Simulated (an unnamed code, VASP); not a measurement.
## One calculation of AlN, two programs

The input INCAR:

```
PREC = Accurate
ENCUT = 520
EDIFF = 1E-6
ISMEAR = 0
SIGMA = 0.05
LREAL = F
LASPH = T
NELM = 60
ALGO = Normal
ISIF = 2
LWAVE = F
LCHARG = F
GGA = CA
IBRION = 2
NSW = 50
EDIFFG = -0.01
```

KPOINTS

```
regular mesh
0
Gamma
  9 9 6
```

File POSCAR:

```
AlN
1.0
    3.0886152983      0.0000000000     -0.3088615298
   -1.5443076491      2.6748193108      0.1544307649
   -0.4943584266      0.0000000000      5.0093339367
Al N
2 2
Direct
    0.3333333333      0.6666666667      0.0015210172
    0.6666666667      0.3333333333      0.5015210172
    0.3333333333      0.6666666667      0.3834789828
    0.6666666667      0.3333333333      0.8834789828
```

Input for the unnamed code:

```yaml
crystal:
  lattice:
    - [3.0886152983, 0.0, -0.3088615298]
    - [-1.5443076491, 2.6748193108, 0.1544307649]
    - [-0.4943584266, 0.0, 5.0093339367]
  atoms:
    - { symbol: Al, position: [0.3333333333, 0.6666666667, 0.0015210172] }
    - { symbol: Al, position: [0.6666666667, 0.3333333333, 0.5015210172] }
    - { symbol: "N", position: [0.3333333333, 0.6666666667, 0.3834789828] }
    - { symbol: "N", position: [0.6666666667, 0.3333333333, 0.8834789828] }
basis:
  ecutwfc: 520.0
kpoints:
  mp_grid: { grid: [9, 9, 6] }
hamiltonian:
  xc: lda
  pseudopotentials: { kind: paw, paw: { folder: soft_1 } }
scf:
  occupations: { method: gaussian, width: 0.05 }
output:
  forces: true
  stress: true
  eigenvalues: true
relax:
  adjacent_minimum: "off"
  f_tol: 0.01
  max_steps: 30
```

Change from the starting cell: engineering shear strain xz -0.2000, normal strain along z +0.0133.

Alike in both runs: task relaxation of the atoms; functional LDA; k mesh 9 × 9 × 6; occupations gaussian, width 0.05 eV; no spin polarisation.

|  | VASP | unnamed code |
| --- | --- | --- |
| version | VASP 6.6.1 | unnamed code |
| potentials or method | VASP PAW LDA potentials, release 64 (Al, N) | scalar-relativistic, plane waves, PAW |
| plane-wave cutoff (eV) | 520 | 520 |
| valence electrons in the cell | 16 | 16 |

```tsv
	VASP	unnamed code	unnamed code less VASP
gap on the k mesh at the Fermi level, each at its own relaxed structure (eV)	3.45	3.45	-0.001
```

The unnamed code warns that its potentials were made for another functional, while VASP's fit it. LDA's correlation is that of Perdew and Zunger in VASP and of Perdew and Wang (1992) in the unnamed code. The unnamed code's warnings: stress scf threshold loose.

Time and hardware:

|  | unnamed code | VASP |
| --- | --- | --- |
| wall time | 35 s | not given |
| run on | 1 thread | 1 core |
| processor | Intel Xeon Platinum 8259CL (Skylake/Cascade Lake) | Intel Xeon 6975P-C (Granite Rapids) |
| launch command | `dft run input.yaml --threads 1 --pin off --max-ram 2048MiB --backend cpu --events-out ev --progress --plain --runs-dir out` | `mpirun -np 1 vasp_std > vasp.out` |

Each run was timed once on a shared host, so it is rough. The unnamed code's time covers its whole relaxation, of 5 steps. The unnamed code was a development build.
